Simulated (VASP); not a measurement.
# CoSi2 (Fm-3m) in VASP: further runs, part 2 of 2

VASP 6.6.1. The steps go on from the part before.

## 3. Single point, PBE, collinear spin, ferromagnetic start (9.73 Å³/atom)

This run uses another cell than the first one, of 9.73 Å³/atom.

Contents of INCAR:

```
SYSTEM = CoSi2
  ALGO = Normal
  EDIFF = 1E-6
  ENCUT = 600
  GGA = PE
  GGA_COMPAT = .False.
  ISIF = 2
  ISMEAR = -1
  ISPIN = 2
  LASPH = .True.
  LCHARG = .False.
  LMAXMIX = 4
  LORBIT = 11
  LREAL = .False.
  LWAVE = .False.
  MAGMOM = 0.5 0 0
  NBANDS = 20
  NELM = 200
  PREC = Accurate
  SIGMA = 0.05
```

Contents of KPOINTS:

```
k-points
0
Gamma
  11 11 11
  0 0 0
```

Contents of POSCAR:

```
CoSi2
1.0
    0.0000000000      2.4438906515      2.4438906515
    2.4438906515      0.0000000000      2.4438906515
    2.4438906515      2.4438906515      0.0000000000
Co Si
1 2
Direct
    0.0000000000      0.0000000000      0.0000000000
    0.2500000000      0.2500000000      0.2500000000
    0.7500000000      0.7500000000      0.7500000000
```

Potentials or basis: VASP PAW PBE potentials, release 64 (Co, Si).

The run is started by

```sh
cat potpaw_PBE.64/Co/POTCAR potpaw_PBE.64/Si/POTCAR > POTCAR
mpirun -np 1 vasp_std > vasp.out
```

OUTCAR:

```text
SYSTEM = CoSi2
   EDIFF = 1E-6
   ENCUT = 600
   GGA = PE
   ISIF = 2
   ISMEAR = -1
   ISPIN = 2
   LASPH = .True.
   LORBIT = 11
   LREAL = .False.
   NELM = 200
   PREC = Accurate

 ion  position               nearest neighbor table
   1  0.000  0.000  0.000-   3 2.12   3 2.12   3 2.12   2 2.12   2 2.12   2 2.12   3 2.12   2 2.12

   2  0.250  0.250  0.250-   1 2.12   1 2.12   1 2.12   1 2.12   3 2.44   3 2.44   3 2.44   3 2.44
                             3 2.44   3 2.44
   3  0.750  0.750  0.750-   1 2.12   1 2.12   1 2.12   1 2.12   2 2.44   2 2.44   2 2.44   2 2.44
                             2 2.44   2 2.44
[... 1332 lines left out ...]
  energy-cutoff  :      600.00
  volume of cell :       29.19
      direct lattice vectors                 reciprocal lattice vectors
     0.000000000  2.443890651  2.443890651    -0.204591805  0.204591805  0.204591805
     2.443890651  0.000000000  2.443890651     0.204591805 -0.204591805  0.204591805
     2.443890651  2.443890651  0.000000000     0.204591805  0.204591805 -0.204591805

 POSITION                                       TOTAL-FORCE (eV/Angst)
 -----------------------------------------------------------------------------------
      0.00000      0.00000      0.00000        -0.000000     -0.000000      0.000000
      1.22195      1.22195      1.22195        -0.000000      0.000000     -0.000000
      3.66584      3.66584      3.66584         0.000000      0.000000      0.000000
 -----------------------------------------------------------------------------------
    total drift:                               -0.000000     -0.000000      0.000000

  FREE ENERGIE OF THE ION-ELECTRON SYSTEM (eV)
  ---------------------------------------------------
  free  energy   TOTEN  =       -17.2459358390 eV

  energy  without entropy=      -17.2423790625  energy(sigma->0) =      -17.24415745

 total charge

# of ion       s       p       d       tot
------------------------------------------
    1        0.712   1.105   7.959   9.776
    2        0.735   1.089   0.000   1.824
    3        0.735   1.089   0.000   1.824
--------------------------------------------------
tot          2.182   3.283   7.959  13.424

 magnetization (x)

# of ion       s       p       d       tot
------------------------------------------
    1        0.000  -0.000  -0.000  -0.000
    2        0.000   0.000   0.000   0.000
    3        0.000   0.000   0.000   0.000
--------------------------------------------------
tot          0.000  -0.000  -0.000  -0.000
```

Run time: 2 min. Hardware: 1 thread of Intel Xeon 8481C, shared host; peak memory 0.21 GiB.

Results:

```
Free energy                                           : -17.2459 eV
Pressure                                              : 90.9 GPa
Net moment                                            : 0.00 μB per cell
Valence electrons inside the program's atomic spheres : Co 9.78; Si 1.82
```

Levels at points of the mesh, in eV from the Fermi level:
Spin up:
```
           k point  band 7  band 8  band 9  band 10  band 11  band 12
(0.00, 0.00, 0.00)    3.40    3.40    3.40     3.90     4.65     4.65
```
Spin down:
| k point | band 6 | band 7 | band 8 | band 9 | band 10 | band 11 | band 12 | band 13 |
| --- | --- | --- | --- | --- | --- | --- | --- | --- |
| (0.00, 0.00, 0.00) | -3.06 | 3.40 | 3.40 | 3.40 | 3.90 | 4.65 | 4.65 | 4.65 |

Caveat: the cell stands under pressure.

## 4. Single point, PBE, collinear spin, ferromagnetic start (9.73 Å³/atom)

This run uses another cell than the first one, of 9.73 Å³/atom.

Contents of INCAR:

```
ALGO     = Normal         # electronic algorithm
EDIFF    = 1E-6           # SCF threshold, eV
ENCUT    = 600            # plane-wave cutoff, eV
GGA      = PE             # functional
GGA_COMPAT= F            
ISIF     = 2              # what is computed and relaxed
ISMEAR   = -1             # smearing method
ISPIN    = 2              # spin polarisation
LASPH    = T              # aspherical terms in the spheres
LCHARG   = T              # write CHGCAR
LELF     = T              # ELF
LMAXMIX  = 4              # l up to which the mixer works
LORBIT   = 11             # projections on sites
LREAL    = F              # projectors in reciprocal space
LVHAR    = T            
LWAVE    = F              # write WAVECAR
MAGMOM   = 2 0 0          # initial moments
NBANDS   = 20             # bands
NELM     = 200            # most SCF steps
PREC     = Accurate       # precision mode
SIGMA    = 0.05           # smearing width, eV
```

Contents of KPOINTS:

```
k-points
0
Gamma
  11 11 11
```

POSCAR is that of step 3.

The run is started by

```sh
cat potpaw_PBE.64/Co/POTCAR potpaw_PBE.64/Si/POTCAR > POTCAR
mpirun -np 1 vasp_std > vasp.out
```

Run time: 2.7 min. Hardware: 1 thread of Intel Xeon 8481C, shared host; peak memory 0.21 GiB.

It converged, with:

```yaml
Free_energy: -17.2459 eV
Pressure: 90.9 GPa
Net_moment: 0.00 μB per cell
Valence_electrons_inside_the_program's_atomic_spheres: Co 9.78; Si 1.82
```

Levels at points of the mesh, in eV from the Fermi level:
Spin up:
```tsv
k point	band 7	band 8	band 9	band 10	band 11	band 12
(0.00, 0.00, 0.00)	3.40	3.40	3.40	3.90	4.65	4.65
```
Spin down:
```tsv
k point	band 6	band 7	band 8	band 9	band 10	band 11	band 12	band 13
(0.00, 0.00, 0.00)	-3.06	3.40	3.40	3.40	3.90	4.65	4.65	4.65
```

Caveat: the cell stands under pressure; the moments typed at the start vanished in this run.

## 5. Single point, PBE (15.36 Å³/atom)

This run uses another cell than the first one, of 15.36 Å³/atom.

Contents of INCAR:

```
PREC     = Accurate       # precision mode
ENCUT    = 600            # plane-wave cutoff, eV
EDIFF    = 1E-6           # SCF threshold, eV
ISMEAR   = -1             # smearing method
SIGMA    = 0.05           # smearing width, eV
LREAL    = F              # projectors in reciprocal space
LASPH    = T              # aspherical terms in the spheres
NELM     = 120            # most SCF steps
ALGO     = Normal         # electronic algorithm
ISIF     = 2              # what is computed and relaxed
LWAVE    = F              # write WAVECAR
LCHARG   = F              # write CHGCAR
GGA      = PE             # functional
NBANDS   = 16             # bands
GGA_COMPAT= F
```

Contents of KPOINTS:

```
regular mesh
0
Gamma
  11 11 11
```

Contents of POSCAR:

```
CoSi2
1.0
    0.0000000000      2.8457996483      2.8457996483
    2.8457996483      0.0000000000      2.8457996483
    2.8457996483      2.8457996483      0.0000000000
Co Si
1 2
Direct
    0.0000000000      0.0000000000      0.0000000000
    0.2500000000      0.2500000000      0.2500000000
    0.7500000000      0.7500000000      0.7500000000
```

The run is started by

```sh
cat potpaw_PBE.64/Co/POTCAR potpaw_PBE.64/Si/POTCAR > POTCAR
mpirun -np 1 vasp_std > vasp.out
```

It used 37 s of CPU time on 1 thread of Intel Xeon 8481C, on a shared host.

The run converged. Its results:

| Item | Value |
| --- | --- |
| Free energy | -18.7164 eV |
| Pressure | -20.1 GPa |
| Band gap on the k mesh | zero (an odd number of electrons rules out a gap without spin polarisation) |

Levels at points of the mesh, in eV from the Fermi level:
```tsv
k point	band 6	band 7	band 8	band 9	band 10	band 11	band 12	band 13
(0.00, 0.00, 0.00)	-1.34	-0.79	2.81	2.81	2.81	3.39	3.39	3.39
```

Caveat: the cell stands under tension; an odd number of electrons without spin polarisation forces a metal; a magnetic or distorted state may lie lower. Spin polarisation is off, so any magnetic state and its effect on volume and gap are missing.

## 6. Single point, PBE (14.34 Å³/atom)

This run uses another cell than the first one, of 14.34 Å³/atom.

Contents of INCAR:

```
SYSTEM = CoSi2
ALGO     = Normal         ! electronic algorithm
EDIFF    = 1E-6           ! SCF threshold, eV
ENCUT    = 600            ! plane-wave cutoff, eV
GGA      = PE             ! functional
GGA_COMPAT= .FALSE.      
ISIF     = 2              ! what is computed and relaxed
ISMEAR   = -1             ! smearing method
LASPH    = .TRUE.         ! aspherical terms in the spheres
LCHARG   = .TRUE.         ! write CHGCAR
LELF     = .TRUE.         ! ELF
LREAL    = .FALSE.        ! projectors in reciprocal space
LVHAR    = .TRUE.       
LWAVE    = .FALSE.        ! write WAVECAR
NBANDS   = 16             ! bands
NELM     = 120            ! most SCF steps
PREC     = Accurate       ! precision mode
SIGMA    = 0.05           ! smearing width, eV
```

Contents of KPOINTS:

```
k-points
0
G
  11 11 11
  0 0 0
```

Contents of POSCAR:

```
CoSi2
1.0
    0.0000000000      2.7810998410      2.7810998410
    2.7810998410      0.0000000000      2.7810998410
    2.7810998410      2.7810998410      0.0000000000
Co Si
1 2
Direct
    0.0000000000      0.0000000000      0.0000000000
    0.2500000000      0.2500000000      0.2500000000
    0.7500000000      0.7500000000      0.7500000000
```

Potentials or basis: VASP PAW PBE potentials, release 64 (Co, Si).

The run is started by

```sh
cat potpaw_PBE.64/Co/POTCAR potpaw_PBE.64/Si/POTCAR > POTCAR
mpirun -np 1 vasp_std > vasp.out
```

Wall time 49 s (1 thread of Intel Xeon 8481C, shared host); peak memory 0.2 GiB.

Results (log left out):

```yaml
Free_energy: -19.0566 eV
Pressure: -15.2 GPa
Band_gap_on_the_k_mesh: zero (an odd number of electrons rules out a gap without spin polarisation)
```

Levels at points of the mesh, in eV from the Fermi level:
```csv
k point,band 5,band 6,band 7,band 8,band 9,band 10,band 11,band 12,band 13,band 14
"(0.00, 0.00, 0.00)",-1.55,-1.55,-0.27,3.00,3.00,3.00,3.41,3.41,3.41,5.25
```

Caveat: the cell stands under tension; an odd number of electrons without spin polarisation forces a metal; a magnetic or distorted state may lie lower.

## 7. The runs side by side

```tsv
spin	cell	gap on the mesh (eV)	pressure (GPa)
off	a = 3.363 Å, angles 60.0°, 3 atoms	none	140.7
collinear, ferromagnetic start	a = 3.456 Å, angles 60.0°, 3 atoms	none	90.9
off	a = 4.025 Å, angles 60.0°, 3 atoms	none	-20.1
off	a = 3.933 Å, angles 60.0°, 3 atoms	none	-15.2
```

Alike in all rows: task single point; level PBE; potentials or basis VASP PAW PBE potentials, release 64 (Co, Si); k mesh 11 × 11 × 11; cutoff (eV) 600; smearing fermi-dirac 0.05 eV.

Caveats: an odd number of electrons without spin polarisation forces a metal (at least some runs); a magnetic or distorted state may lie lower (at least some runs); the cell stands under pressure (at least some runs); the cell stands under tension (at least some runs).

Total energies depend on the potentials used, so only differences within one code and one set of settings carry meaning.
